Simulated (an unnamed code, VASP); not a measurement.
# Two plane-wave programs on YHf2O2

INCAR

```
SYSTEM = YHf2O2
PREC     = Accurate       ! precision mode
ENCUT    = 600            ! plane-wave cutoff, eV
EDIFF    = 1E-7           ! SCF threshold, eV
ISMEAR   = 0              ! smearing method
SIGMA    = 0.1            ! smearing width, eV
LREAL    = .FALSE.        ! projectors in reciprocal space
LASPH    = .TRUE.         ! aspherical terms in the spheres
NELM     = 60             ! most SCF steps
ALGO     = Normal         ! electronic algorithm
ISIF     = 3              ! what is computed and relaxed
LWAVE    = .FALSE.        ! write WAVECAR
LCHARG   = .FALSE.        ! write CHGCAR
GGA      = PE             ! functional
IBRION   = 2              ! ionic algorithm
NSW      = 90             ! ionic steps
EDIFFG   = -0.04          ! ionic threshold
```

KPOINTS

```
Automatic mesh
0
G
  6 6 6
  0 0 0
```

File POSCAR:

```
YHf2O2
1.0
    2.5321451600      1.4619346900      3.7334469300
   -2.5321451600      1.4619346900      3.7334469300
    0.0000000000     -2.9238693800      3.7334469300
Y Hf O
1 2 2
Direct
    0.0000000000      0.0000000000      0.0000000000
    0.6187131800      0.6187131800      0.6187131800
    0.3812868200      0.3812868200      0.3812868200
    0.2381584700      0.2381584700      0.2381584700
    0.7618415300      0.7618415300      0.7618415300
```

Input for the unnamed code:

```yaml
crystal:
  lattice:
    - [2.53214516, 1.46193469, 3.73344693]
    - [-2.53214516, 1.46193469, 3.73344693]
    - [0.0, -2.92386938, 3.73344693]
  atoms:
    - { symbol: "Y", position: [0.0, 0.0, 0.0] }
    - { symbol: Hf, position: [0.61871318, 0.61871318, 0.61871318] }
    - { symbol: Hf, position: [0.38128682, 0.38128682, 0.38128682] }
    - { symbol: O, position: [0.23815847, 0.23815847, 0.23815847] }
    - { symbol: O, position: [0.76184153, 0.76184153, 0.76184153] }
basis:
  ecutwfc: 420
kpoints:
  mp_grid: { grid: [6, 6, 6] }
hamiltonian:
  xc: pbe
scf:
  occupations: { method: gaussian, width: 0.1 }
  lower_state_search: "off"
output:
  forces: true
  stress: true
  eigenvalues: true
relax:
  adjacent_minimum: "off"
  f_tol: 0.04
  max_steps: 70
  cell: { stress_tol: 0.4 }
```

Alike in both runs: task relaxation of cell and atoms; functional PBE; k mesh 6 × 6 × 6; occupations gaussian, width 0.1 eV; no spin polarisation.

|  | VASP | unnamed code |
| --- | --- | --- |
| version | VASP 6.6.1 | unnamed code |
| potentials or method | VASP PAW PBE potentials, release 64 (Y_sv, Hf_pv, O), cutoff 600 eV | scalar-relativistic, plane waves, PAW |
| valence electrons in the cell | 43 | 75 |

```tsv
	VASP	unnamed code	unnamed code less VASP
gap on the k mesh at the Fermi level, each at its own relaxed structure (eV)	none	none	-
relaxed volume (Å³/atom)	25.41	25.64	+0.233
relaxed cell length with the largest relative difference (Å)	5.489	5.507	+0.0178
```

A gap of «none» marks a metal or a gap that the smearing closes. VASP's potentials hold 43 valence electrons a cell and the unnamed code's 75, so a difference there can come from the potentials and not from the codes.

Neither program's run includes spin-orbit coupling. Noted on VASP's run: the volume moved by over 15 %.

Time and hardware:

|  | unnamed code | VASP |
| --- | --- | --- |
| wall time | 130 s | not given |
| run on | 1 thread | 1 core |
| processor | Intel Xeon Platinum 8259CL (Skylake/Cascade Lake) | Intel Xeon 6975P-C |
| launch command | `dft run input.yaml --threads 1 --pin off --max-ram 2560MiB --backend cpu --events-out ev --progress --plain --runs-dir out` | `mpirun -np 1 vasp_std > vasp.out` |

Each time is that of a single run on a host shared with other jobs, which can slow it. The unnamed code's time covers its whole relaxation, of 14 steps. The unnamed code was a development build. These times show the scale of the cost.
